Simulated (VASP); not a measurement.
SiO2, 12 atoms in the cell. The typed cell holds 12 atoms: a = 8.586 Å, b = 7.592 Å, c = 5.248 Å, α = 82.29°, β = 61.62°, γ = 36.65°.  This cell differs from its parent crystal: biaxial strain in the a-b plane: -1.5 %.

```yaml
Program: VASP 6.6.1
Task: single point
Functional: LDA
Potentials_or_basis: VASP PAW LDA potentials, release 64 (Si, O)
Cutoff: 520 eV
k_mesh: 6 × 6 × 6
Occupations: gaussian, width 0.02 eV
Spin: no spin polarisation
Dipole_correction: no
Further_INCAR_settings: ALGO = Normal; EDIFF = 1e-06; NBANDS = 44
```

Potentials or basis: VASP PAW LDA potentials, release 64 (Si, O).

Run with:

```sh
$ cat potpaw_LDA.64/Si/POTCAR potpaw_LDA.64/O/POTCAR > POTCAR
$ mpirun -np 1 vasp_std > vasp.out
```

Hardware: 1 thread of AMD EPYC 9R45 96-Core Processor (Zen 5) (shared host).

Q: Estimate the wall time of this run.

A: Run time: 9.5 min on 1 thread of AMD EPYC 9R45 96-Core Processor (Zen 5), with other jobs on the host, peak memory 0.62 GiB. Counts: scf iterations 14, k points 112.
